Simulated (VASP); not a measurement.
YGa14As16 (a cell with a defect), 31 atoms in the cell. The cell holds a defect, 31 atoms: a = 9.812 Å, b = 9.812 Å, c = 9.812 Å, α = 109.47°, β = 109.47°, γ = 109.47°. 

* Program: VASP 6.6.1
* Task: single point
* Functional: PBE
* Potentials or basis: VASP PAW PBE potentials, release 64 (Y_sv, Ga_d, As)
* Cutoff: 400 eV
* k mesh: 1 × 1 × 1
* Occupations: fermi-dirac, width 0.01 eV
* Spin: no spin polarisation
* Dipole correction: no
* Charge: -3
* Further INCAR settings: LREAL = Auto; ALGO = Normal; EDIFF = 1e-06; NBANDS = 158; NELECT = 276.0

Potentials or basis: VASP PAW PBE potentials, release 64 (Y_sv, Ga_d, As).

Launch:

```console
$ cat potpaw_PBE.64/Y_sv/POTCAR potpaw_PBE.64/Ga_d/POTCAR potpaw_PBE.64/As/POTCAR > POTCAR
$ mpirun -np 1 vasp_gam > vasp.out
```

Hardware: 1 thread of Intel Xeon 8481C, on a shared host.

**Question.** How long does it take, and how much memory?

**Answer.** It took 3.7 min on 1 thread of Intel Xeon 8481C, with other jobs on the host, peak memory 0.57 GiB. Counts: scf iterations 17, k points 1.
